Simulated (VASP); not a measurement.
Input of a VASP 6.6.1 run:

File INCAR:

```
SYSTEM = CsPdC2
  PREC = Accurate
  ENCUT = 520
  EDIFF = 1E-6
  ISMEAR = -1
  SIGMA = 0.05
  LREAL = .FALSE.
  LASPH = .TRUE.
  NELM = 120
  ALGO = Normal
  ISIF = 2
  LWAVE = .FALSE.
  LCHARG = .TRUE.
  GGA = PE
  LELF = .TRUE.
  LVHAR = .TRUE.
  NBANDS = 22
  GGA_COMPAT = .FALSE.
```

File KPOINTS:

```
regular mesh
0
G
  3 3 3
  0 0 0
```

The input POSCAR:

```
CsPdC2
1.0
    2.8117880000      4.8943910000     -0.1099100000
   -2.8387420000      4.9099530000     -0.0757000000
   -0.0322270000     -0.1009490000      5.3725000000
Cs Pd C
1 1 2
Direct
    0.6662845240      0.6585862096      0.7225461718
   -0.0125072668      1.0152306366      1.0150299275
    0.9921581951      0.0118862191      0.4039655457
   -0.0146396345      0.9969240569      0.6352828495
```

Potentials or basis: VASP PAW PBE potentials, release 64 (Cs_sv, Pd, C).

The run is started by

```bash
$ cat potpaw_PBE.64/Cs_sv/POTCAR potpaw_PBE.64/Pd/POTCAR potpaw_PBE.64/C/POTCAR > POTCAR
$ mpirun -np 1 vasp_std > vasp.out
```

Question: Predict the largest force.

Answer: 2.572 eV/Å.

Question: Predict the band gap on the k mesh.

Answer: Zero (an odd number of electrons rules out a gap without spin polarisation).

Question: Predict the pressure.

Answer: -1.0 GPa.

Forces in eV/Å, atoms in the order of the input:
```
Cs  -0.080 -0.010 -0.135
Pd   0.153 -0.169  0.519
C   -0.010  0.000 -2.572
C   -0.063  0.179  2.187
```

Caveat: the k points lie up to 0.43 Å⁻¹ apart, too coarse for converged energies and pressures of a metal; spin-orbit coupling is left out, which moves the levels of the heavy elements; an odd number of electrons without spin polarisation forces a metal; a magnetic or distorted state may lie lower.

Time and hardware: the PBE single point behind this (4 atoms in its input) took 88 s of wall time on one MPI rank of Intel Xeon 8259CL. The host was shared, so the time is rough.
